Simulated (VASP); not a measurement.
# CoSi2 (Fm-3m) in VASP: notebook

Runs on CoSi2. Level: PBEsol. Tasks: single point.

All numbers are computed with VASP 6.6.1; they aren't measurements. Logs are shortened: lines on timing, memory, paths and dates and some standing lists are left out, and cuts for length are marked.

## Step 1: The cell of the first run

It takes space group Fm-3m (No. 225, cubic). The conventional cell has a = 5.313 Å, b = 5.313 Å, c = 5.313 Å, α = 90.00°, β = 90.00°, γ = 90.00°. Co (site symmetry m-3m) has 8 Si at 2.30 Å within 3.0 Å. Within 3.0 Å of Si (site symmetry -43m) lie 4 Co at 2.30 Å and 6 Si at 2.66 Å.

## Step 2: Single point, PBEsol

Input file INCAR:

```
SYSTEM = CoSi2
ALGO = Normal
EDIFF = 1E-6
ENCUT = 520
GGA = PS
ISIF = 2
ISMEAR = 0
ISYM = 0
LASPH = .TRUE.
LCHARG = .FALSE.
LREAL = .FALSE.
LWAVE = .FALSE.
NBANDS = 16
NELM = 60
PREC = Accurate
SIGMA = 0.1
```

Input file KPOINTS:

```
k-points
0
G
  9 9 11
  0 0 0
```

Input file POSCAR:

```
CoSi2
1.0
    3.7565103795      0.0000000000      0.0000000000
   -1.8782551897      3.2532334182      0.0000000000
    1.8782551897      1.0844111394      3.0671778811
Co Si
1 2
Direct
    0.0000000000      0.0000000000      0.0000000000
    0.5000000000      0.7500000000      0.7500000000
    0.5000000000      0.2500000000      0.2500000000
```

Potentials or basis: VASP PAW PBE potentials, release 64 (Co, Si).

Launch:

```sh
$ cat potpaw_PBE.64/Co/POTCAR potpaw_PBE.64/Si/POTCAR > POTCAR
$ mpirun -np 1 vasp_std > vasp.out
```

OUTCAR:

```text
SYSTEM = CoSi2
   EDIFF = 1E-6
   ENCUT = 520
   GGA = PS
   ISIF = 2
   ISMEAR = 0
   ISYM = 0
   LASPH = .TRUE.
   LREAL = .FALSE.
   NELM = 60
   PREC = Accurate

 ion  position               nearest neighbor table
   1  0.000  0.000  0.000-   2 2.30   3 2.30   3 2.30   2 2.30   3 2.30   2 2.30   2 2.30   3 2.30

   2  0.500  0.750  0.750-   1 2.30   1 2.30   1 2.30   1 2.30   3 2.66   3 2.66   3 2.66   3 2.66
                             3 2.66   3 2.66
   3  0.500  0.250  0.250-   1 2.30   1 2.30   1 2.30   1 2.30   2 2.66   2 2.66   2 2.66   2 2.66
                             2 2.66   2 2.66

IMPORTANT INFORMATION: All symmetrisations will be switched off!
NOSYMM: (Re-)initialisation of all symmetry stuff for point group C_1.

----------------------------------------------------------------------------------------

                                     Primitive cell

  volume of cell :      37.4834

  direct lattice vectors                    reciprocal lattice vectors
     3.756510379  0.000000000  0.000000000     0.266204509  0.153693245 -0.217355071
    -1.878255190  3.253233418  0.000000000     0.000000000  0.307386490 -0.108677536
     1.878255190  1.084411139  3.067177881     0.000000000  0.000000000  0.326032607

  length of vectors
     3.756510379  3.756510379  3.756510379     0.376470027  0.326032607  0.326032607

  position of ions in fractional coordinates (direct lattice)
     0.000000000  0.000000000  0.000000000
     0.500000000  0.750000000  0.750000000
     0.500000000  0.250000000  0.250000000

  ion indices of the primitive-cell ions
   primitive index   ion index
                 1           1
                 2           2
                 3           3

----------------------------------------------------------------------------------------

 KPOINTS: k-points

Automatic generation of k-mesh.
 Grid dimensions read from file:
 generate k-points for:    9    9   11

 Generating k-lattice:

  Cartesian coordinates                     Fractional coordinates (reciprocal lattice)
     0.029578279  0.017077027 -0.024150563     0.111111111  0.000000000  0.000000000
     0.000000000  0.034154054 -0.012075282     0.000000000  0.111111111 -0.000000000
     0.000000000  0.000000000  0.029639328     0.000000000  0.000000000  0.090909091

  Length of vectors
     0.041830003  0.036225845  0.029639328

  Shift w.r.t. Gamma in fractional coordinates (k-lattice)
     0.000000000  0.000000000  0.000000000

 -----------------------------------------------------------------------------
|                                                                             |
|           W    W    AA    RRRRR   N    N  II  N    N   GGGG   !!!           |
|           W    W   A  A   R    R  NN   N  II  NN   N  G    G  !!!           |
|           W    W  A    A  R    R  N N  N  II  N N  N  G       !!!           |
|           W WW W  AAAAAA  RRRRR   N  N N  II  N  N N  G  GGG   !            |
|           WW  WW  A    A  R   R   N   NN  II  N   NN  G    G                |
|           W    W  A    A  R    R  N    N  II  N    N   GGGG   !!!           |
|                                                                             |
|     Your reciprocal lattice and k-lattice belong to different lattice       |
|     classes:                                                                |
|                                                                             |
|        The reciprocal lattice is body-centered cubic,                       |
|        whereas your k-lattice is base-centered monoclinic.                  |
|                                                                             |
|     Results are often still useful ...                                      |
|                                                                             |
 -----------------------------------------------------------------------------

 WARNING: IBZKPT: internal override: KBLOWUP is changed to .FALSE.
      ... skipping the blow-up phase ...

 Subroutine IBZKPT returns following result:
 ===========================================

 Found    446 irreducible k-points:

 Following reciprocal coordinates:
            Coordinates               Weight
  0.000000  0.000000  0.000000      1.000000
  0.111111  0.000000  0.000000      2.000000
  0.222222  0.000000  0.000000      2.000000
  0.333333  0.000000  0.000000      2.000000
  0.444444  0.000000  0.000000      2.000000
  0.000000  0.111111 -0.000000      2.000000
[... 16 lines left out ...]
 -0.111111  0.222222  0.000000      2.000000
  0.000000  0.333333  0.000000      2.000000
 [... further k-points ...]
   k-points           NKPTS =    446   k-points in BZ     NKDIM =    446   number of bands    NBANDS=     16
   number of dos      NEDOS =    301   number of ions     NIONS =      3
   total plane-waves  NPLWV =  21952
   dimension x,y,z NGX =    28 NGY =   28 NGZ =   28
   dimension x,y,z NGXF=    56 NGYF=   56 NGZF=   56
   ions per type =               1   2
   NGX,Y,Z   is equivalent  to a cutoff of  12.39, 12.39, 12.39 a.u.
   NGXF,Y,Z  is equivalent  to a cutoff of  24.78, 24.78, 24.78 a.u.
 SYSTEM =  CoSi2
   PREC   = accura    normal or accurate (medium, high low for compatibility)
   ISTART =      0    job   : 0-new  1-cont  2-samecut
   ICHARG =      2    charge: 1-file 2-atom 10-const
   ISPIN  =      1    spin polarized calculation?
   LNONCOLLINEAR =      F non collinear calculations
   LSORBIT =      F    spin-orbit coupling
   LASPH  =      T    aspherical Exc in radial PAW
   ENCUT  =  520.0 eV  38.22 Ry    6.18 a.u.   6.98  6.98  6.98*2*pi/ulx,y,z
   NELM   =     60;   NELMIN=  2; NELMDL= -5     # of ELM steps
   EDIFF  = 0.1E-05   stopping-criterion for ELM
   LREAL  =      F    real-space projection
   EDIFFG = 0.1E-04   stopping-criterion for IOM
   NSW    =      0    number of steps for IOM
   IBRION =     -1    ionic relax: 0-MD 1-quasi-New 2-CG
   NFREE  =      0    steps in history (QN), initial steepest desc. (CG)
   ISIF   =      2    stress and relaxation
   ISYM   =      0    0-nonsym 1-usesym 2-fastsym
   POTIM  = 0.5000    time-step for ionic-motion
   TEBEG  =    0.0;   TEEND  =   0.0 temperature during run
   PSTRESS=    0.0 pullay stress
   NELECT =      17.0000    total number of electrons
   NUPDOWN=      -1.0000    fix difference up-down
   EMIN   =  10.00;   EMAX   =-10.00  energy-range for DOS
   EFERMI =   0.00;   METHOD = LEGACY
   ISMEAR =     0;   SIGMA  =   0.10  broadening in eV -4-tet -1-fermi 0-gaus
   EFERMI_NEDOS =   21; number of points for ismear=-14 and -15
   IALGO  =     38    algorithm
   IMIX   =      4    mixing-type and parameters
     AMIX     =   0.40;   BMIX     =  1.00
     AMIX_MAG =   1.60;   BMIX_MAG =  1.00
  volume/ion in A,a.u.               =      12.49        84.32
  Fermi-wavevector in a.u.,A,eV,Ry     =   1.257800  2.376897 21.525240  1.582061
  Thomas-Fermi vector in A             =   2.391441
   LORBIT       =      0    0 simple, 1 ext, 2 COOP (PROOUT), +10 PAW based schemes
   GGA     = PS    functional components
   LHFCALC =     F    Hartree Fock is set to
   AEXX    =    0.0000 exact exchange contribution
   IVDW    =     0    specifies the selected vdW correction
   LEPSILON=     F    determine dielectric tensor
   LRPA    =     F    only Hartree local field effects (RPA)
 non-spin polarized calculation
 Gauss-broadening in eV      SIGMA  =   0.10
  energy-cutoff  :      520.00
  volume of cell :       37.48
 maximum number of plane-waves:      1023
   NGX = 13   NGY = 13   NGZ = 13

 number of electron      17.0000005 magnetization

 Free energy of the ion-electron system (eV)
  ---------------------------------------------------
  ext. energy  EPLUGINS =         0.00000000
  ---------------------------------------------------
  free energy    TOTEN  =       -20.98417506 eV

  energy without entropy =      -20.97924693  energy(sigma->0) =      -20.98171100

 E-fermi :  10.3226     XC(G=0): -11.9677

 val. band max:       10.3166681650   @ k =   0.1111   0.2222   0.0000
 cond. band min:      10.3299007662   @ k =   0.2222   0.0000   0.0000
 fundamental gap:      0.0132326013
 Fermi energy:        10.3225857447

 k-point     1 :       0.0000    0.0000    0.0000
  band No.  band energies     occupation
      1      -2.9807      2.00000
      2       6.1386      2.00000
      3       6.1397      2.00000
      4       6.1399      2.00000
      5       8.3463      2.00000
      6       8.3474      2.00000
[... 8 lines left out ...]
     15      16.0929      0.00000
     16      16.0932      0.00000

 k-point     2 :       0.1111    0.0000    0.0000
  band No.  band energies     occupation
      1      -2.7260      2.00000
      2       5.7407      2.00000
      3       6.1532      2.00000
      4       6.1537      2.00000
      5       8.1017      2.00000
      6       8.4127      2.00000
[... 8 lines left out ...]
     15      16.3902      0.00000
     16      16.3909      0.00000

 k-point     3 :       0.2222    0.0000    0.0000
  band No.  band energies     occupation
      1      -1.9712      2.00000
      2       4.9532      2.00000
      3       6.2179      2.00000
      4       6.2183      2.00000
      5       7.2422      2.00000
      6       8.5855      2.00000
[... 8 lines left out ...]
     15      18.7382      0.00000
     16      18.8083      0.00000

 k-point     4 :       0.3333    0.0000    0.0000
  band No.  band energies     occupation
      1      -0.7528      2.00000
      2       4.2658      2.00000
      3       5.5206      2.00000
      4       6.3711      2.00000
      5       6.3713      2.00000
      6       8.7906      2.00000
[... 8 lines left out ...]
     15      18.8447      0.00000
     16      21.8871      0.00000
[... 324 lines left out ...]
 k-point    22 :      -0.2222    0.2222   -0.0000
  band No.  band energies     occupation
      1      -2.2231      2.00000
      2       4.5816      2.00000
      3       6.3746      2.00000
      4       6.3752      2.00000
      5       8.2050      2.00000
      6       8.2061      2.00000
[... 8 lines left out ...]
     15      16.6457      0.00000
     16      17.5661      0.00000

 k-point    23 :      -0.1111    0.2222    0.0000
  band No.  band energies     occupation
      1      -2.4734      2.00000
      2       5.1889      2.00000
      3       6.0974      2.00000
      4       6.3973      2.00000
      5       8.0656      2.00000
      6       8.3577      2.00000
[... 8 lines left out ...]
     15      16.6421      0.00000
     16      17.5236      0.00000

 k-point    24 :       0.0000    0.3333    0.0000
  band No.  band energies     occupation
      1      -1.3032      2.00000
      2       3.0814      2.00000
      3       6.5445      2.00000
      4       6.5450      2.00000
      5       8.2724      2.00000
      6       8.2737      2.00000
[... 8 lines left out ...]
     15      18.3957      0.00000
     16      19.1923      0.00000

 [... further k-points ...]

------------------------ aborting loop because EDIFF is reached ----------------------------------------

  FORCE on cell =-STRESS in cart. coord.  units (eV):
  Direction    XX          YY          ZZ          XY          YZ          ZX
  --------------------------------------------------------------------------------------
  -------------------------------------------------------------------------------------
  Total        0.0030527      0.0049099      0.0191173     -0.0016216     -0.0018311     -0.0031678
  in kB        0.1304853      0.2098680      0.8171428     -0.0693113     -0.0782689     -0.1354023
  external PRESSURE =       0.3858321 kB  Pullay stress =       0.0000000 kB

 VOLUME and BASIS-vectors are now :
 -----------------------------------------------------------------------------
  energy-cutoff  :      520.00
  volume of cell :       37.48
      direct lattice vectors                 reciprocal lattice vectors
     3.756510379  0.000000000  0.000000000     0.266204509  0.153693245 -0.217355071
    -1.878255190  3.253233418  0.000000000     0.000000000  0.307386490 -0.108677536
     1.878255190  1.084411139  3.067177881     0.000000000  0.000000000  0.326032607

 POSITION                                       TOTAL-FORCE (eV/Angst)
 -----------------------------------------------------------------------------------
      0.00000      0.00000      0.00000         0.000001      0.000001     -0.000001
      1.87826      3.25323      2.30038         0.002760      0.001593     -0.008257
      1.87826      1.08441      0.76679        -0.002761     -0.001594      0.008258
 -----------------------------------------------------------------------------------
    total drift:                                0.000001      0.000001     -0.000001

  FREE ENERGIE OF THE ION-ELECTRON SYSTEM (eV)
  ---------------------------------------------------
  free  energy   TOTEN  =       -20.9841750645 eV

  energy  without entropy=      -20.9792469300  energy(sigma->0) =      -20.98171100
```

It took 6 min on 1 thread of Intel Xeon 8259CL, shared host; peak memory 0.37 GiB.

Results:

```yaml
Free_energy: -20.9842 eV
Pressure: 0.0 GPa
Band_gap_on_the_k_mesh: zero (an odd number of electrons rules out a gap without spin polarisation)
```

Caveat: the PAW data sets were made with another functional, which shifts forces and pressure a little; the run has no spin polarisation. Spin polarisation is off, so any magnetic state and its effect on volume and gap are missing.

## Step 3: Single point, PBEsol

This run uses another cell than the first one: it holds 6 atoms, not 3.

Input file INCAR:

```
SYSTEM = CoSi2
PREC     = Accurate       ! precision mode
ENCUT    = 520            ! plane-wave cutoff, eV
EDIFF    = 1E-6           ! SCF threshold, eV
ISMEAR   = 0              ! smearing method
SIGMA    = 0.15           ! smearing width, eV
LREAL    = .False.        ! projectors in reciprocal space
LASPH    = .True.         ! aspherical terms in the spheres
NELM     = 100            ! most SCF steps
ALGO     = Normal         ! electronic algorithm
ISIF     = 2              ! what is computed and relaxed
LWAVE    = .False.        ! write WAVECAR
LCHARG   = .False.        ! write CHGCAR
GGA      = PS             ! functional
NBANDS   = 26             ! bands
ISYM     = 0
```

Input file KPOINTS:

```
regular mesh
0
Gamma
  12 12 10
  0 0 0
```

Input file POSCAR:

```
CoSi2
1.0
    0.0000000000     -2.6562539695     -2.6562539695
   -2.6562539695      0.0000000000     -2.6562539695
    2.6562539695      2.6562539695     -5.3125079389
Co Si
2 4
Direct
    0.0000000000      0.0000000000      0.0000000000
    0.5000000000      0.5000000000      0.5000000000
    0.1250000000      0.1250000000      0.6250000000
    0.6250000000      0.6250000000      0.1250000000
    0.3750000000      0.3750000000      0.8750000000
    0.8750000000      0.8750000000      0.3750000000
```

Potentials or basis: VASP PAW PBE potentials, release 64 (Co, Si).

Launch:

```sh
$ cat potpaw_PBE.64/Co/POTCAR potpaw_PBE.64/Si/POTCAR > POTCAR
$ mpirun -np 1 vasp_std > vasp.out
```

Wall time 15 min (1 thread of Intel Xeon 6975P-C (Granite Rapids), shared host); peak memory 1.1 GiB.

Results (log left out):

- Free energy: -41.9753 eV
- Pressure: 0.1 GPa
- Band gap on the k mesh: zero (bands 17 and 18 overlap by 3.56 eV)

Levels at points of the mesh, in eV from the Fermi level:
| k point | band 15 | band 16 | band 17 | band 18 | band 19 | band 20 |
| --- | --- | --- | --- | --- | --- | --- |
| (0.00, 0.00, 0.00) | -0.46 | 1.05 | 2.75 | 3.45 | 3.45 | 3.45 |
| (0.50, 0.00, 0.00) | -1.05 | -1.05 | -0.81 | -0.81 | 2.08 | 2.08 |
| (0.00, 0.50, 0.00) | -1.05 | -1.05 | -0.81 | -0.81 | 2.08 | 2.08 |
| (0.50, 0.50, 0.00) | -1.68 | -1.37 | -0.46 | -0.46 | 1.70 | 2.75 |
| (0.00, 0.00, 0.50) | 1.24 | 1.24 | 1.24 | 1.24 | 2.46 | 2.46 |
| (0.50, 0.00, 0.50) | -1.68 | -1.37 | -0.46 | -0.46 | 1.70 | 2.75 |
| (0.00, 0.50, 0.50) | -1.68 | -1.37 | -0.46 | -0.46 | 1.70 | 2.75 |
| (0.50, 0.50, 0.50) | -1.05 | -1.05 | -0.81 | -0.81 | 2.08 | 2.08 |

Caveat: the PAW data sets were made with another functional, which shifts forces and pressure a little; the run has no spin polarisation.
